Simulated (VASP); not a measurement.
Runs of VASP 6.6.1 on Y. The structure is that of space group R-3m (No. 166), or close to it. The cells are those of the table. 

| cell | gap on the mesh (eV) | pressure (GPa) |
| --- | --- | --- |
| a = 3.761 Å, angles 52.2°, 1 atom | none | 4.1 |
| a = 3.349 Å, angles 67.3°, 1 atom | none | 3.7 |
| a = 3.155 Å, angles 82.7°, 1 atom | none | (a) |
| a = 4.427 Å, angles 38.9°, 1 atom | none | 10.2 |

Alike in all rows: task single point; level r2SCAN; potentials or basis VASP PAW PBE potentials, release 64 (Y_sv); no spin polarisation; k mesh 18 × 18 × 18; cutoff (eV) 520; smearing gaussian 0.15 eV.

Task: Fill in the values left out.

Result: (a) 4.4.

Caveats: the cell stands under pressure; the PAW data sets were made with another functional, which shifts forces and pressure a little.

A k mesh can miss the band edges, and the runs leave out spin-orbit coupling on Y.

A gap of «none» marks levels without a gap at the run's occupations.

Cost: 4 timed runs behind this (r2SCAN single point) took 5.7 to 15 min of wall time each, on one MPI rank of Intel Xeon Platinum 8488C (Sapphire Rapids). Launch command: `mpirun -np 1 vasp_std > vasp.out`. The hosts were shared, so the times are rough.
